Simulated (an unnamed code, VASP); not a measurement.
# Two plane-wave programs on MgTe

POSCAR

```
MgTe
1.0
    4.5775104488      0.0000000000      0.0000000000
   -2.2887552244      3.9642403347      0.0000000000
    0.0000000000      0.0000000000      7.4555751524
Mg Te
2 2
Direct
    0.3333333333      0.6666666667      0.0043977340
    0.6666666667      0.3333333333      0.5043977340
    0.3333333333      0.6666666667      0.3806022660
    0.6666666667      0.3333333333      0.8806022660
```

Contents of INCAR.step1:

```
SYSTEM = MgTe
ALGO = Normal ; EDIFF = 1E-5
ENCUT = 520 ; GGA = PE
GGA_COMPAT = .False. ; ISIF = 2
ISMEAR = 0 ; LASPH = .True.
LCHARG = .False. ; LREAL = .False.
LWAVE = .True. ; NBANDS = 16
NELM = 120 ; PREC = Accurate
SIGMA = 0.01
```

File INCAR.step2:

```
SYSTEM = MgTe
AEXX = 0.15 ; ALGO = Normal
EDIFF = 1E-6 ; ENCUT = 520
GGA = PE ; GGA_COMPAT = .False.
ISIF = 2 ; ISMEAR = 0
ISTART = 1 ; LASPH = .True.
LCHARG = .False. ; LHFCALC = .True.
LREAL = .False. ; LWAVE = .False.
NBANDS = 16 ; NELM = 120
PREC = Accurate ; PRECFOCK = Normal
SIGMA = 0.01
```

File KPOINTS:

```
k-points
0
Gamma
  6 6 2
  0 0 0
```

Input for the unnamed code:

```yaml
crystal:
  lattice:
    - [4.5775104488, 0.0, 0.0]
    - [-2.2887552244, 3.9642403347, 0.0]
    - [0.0, 0.0, 7.4555751524]
  atoms:
    - { symbol: Mg, position: [0.3333333333, 0.6666666667, 0.004397734] }
    - { symbol: Mg, position: [0.6666666667, 0.3333333333, 0.504397734] }
    - { symbol: Te, position: [0.3333333333, 0.6666666667, 0.380602266] }
    - { symbol: Te, position: [0.6666666667, 0.3333333333, 0.880602266] }
kpoints:
  mp_grid: { grid: [6, 6, 2] }
hamiltonian:
  xc: { exchange: pbe, correlation: pbe, exx: { coeff: 0.15 } }
scf:
  occupations: { method: fixed }
  n_extra_bands: 5
output:
  forces: true
  stress: true
  eigenvalues: true
```

Alike in both runs: task single point; functional PBE-based global hybrid with a share of 0.15 of exact exchange; k mesh 6 × 6 × 2; no spin polarisation.

|  | VASP | unnamed code |
| --- | --- | --- |
| version | VASP 6.6.1 | unnamed code |
| potentials or method | VASP PAW PBE potentials, release 64 (Mg, Te) | plane waves |
| plane-wave cutoff (eV) | 520 | 420 |
| occupations | gaussian, width 0.01 eV | fixed |
| valence electrons in the cell | 16 | 52 |

|  | VASP | unnamed code | unnamed code less VASP |
| --- | --- | --- | --- |
| gap on the k mesh at the Fermi level (eV) | 3.29 | 3.35 | +0.061 |
| pressure (GPa) | 0.1 | 0.2 | +0.11 |

VASP's potentials were made for PBE, not for PBE-based global hybrid. VASP's potentials hold 16 valence electrons a cell and the unnamed code's 52, so a difference there can come from the potentials and not from the codes. The unnamed code's warnings: stress exchange threshold loose, stress scf threshold loose.

The k mesh is coarse, so the values compare programs but aren't converged. Neither program's run includes spin-orbit coupling.

Time and hardware:

- unnamed code: 47 s of wall time on 4 threads of an Arm Neoverse N1, started by `dft run input.yaml --threads 4 --pin off --max-ram 3686MiB --backend cpu --events-out ev --progress --plain --runs-dir out`.

Each run was timed once on a shared host, so it is rough. A run may also have computed things that aren't shown. The unnamed code was a development build.
